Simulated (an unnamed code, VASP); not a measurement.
**One calculation of Li3ZrN2, two programs**

```
Li Zr N
1.0
     3.17686   -0.00123   -0.00514
    -0.00206    5.51207    0.00263
    -0.01594    0.00491    9.92721
Li Zr N
6 2 4
Direct
  0.49894 0.16813 0.27487
  0.99894 0.66765 0.27507
  0.50230 0.16777 0.72500
  0.00227 0.66825 0.72519
  0.49656 0.49316 0.00014
  0.99682 0.99313 0.99935
  0.00069 0.00142 0.49967
  0.50069 0.50142 0.50042
  0.00146 0.33505 0.63097
  0.50144 0.83492 0.63085
  0.99995 0.33449 0.36930
  0.49995 0.83462 0.36918
```

Change from the starting cell: cell x2, atoms moved at random (sigma 0.1 Å) and cell strained at random (1.5 %), then relaxed without symmetry.

Alike in both runs: functional PBE; k mesh 6 × 4 × 2; occupations gaussian, width 0.2 eV; no spin polarisation.

The unnamed code relaxed the structure, and its values are those at the end. VASP's run is a single point on that final structure, the one shown.

|  | VASP | unnamed code |
| --- | --- | --- |
| version | VASP 6.6.1 | unnamed code |
| potentials or method | VASP PAW PBE potentials, release 64 (Li_sv, Zr_sv, N) | scalar-relativistic, plane waves, PAW |
| plane-wave cutoff (eV) | 520 | 420 |
| valence electrons in the cell | 62 | 62 |

```csv
,VASP,unnamed code,unnamed code less VASP
gap on the k mesh at the Fermi level (eV),none,none,-
rms of the force components (eV/Å),0.011,0.007,-0.0042
```

A gap of «none» marks a metal or a gap that the smearing closes. The functional is the same, so the differences come from potentials, cutoffs and numerics.

Noted on VASP's run: the cutoff is under 1.25 times that of the potentials, so the pressure is a little rough.

Run times:

- unnamed code: 133 s of wall time on 1 thread of an Intel Xeon at 2.7 GHz, started by `dft run input.yaml --threads 1 --pin off --max-ram 2560MiB --backend cpu --events-out ev --progress --plain --runs-dir out`.

Each run was timed once on a host shared with other jobs, which can slow it. The unnamed code's time covers its whole relaxation, of 6 steps. The unnamed code was a development build. These times show the scale of the cost.
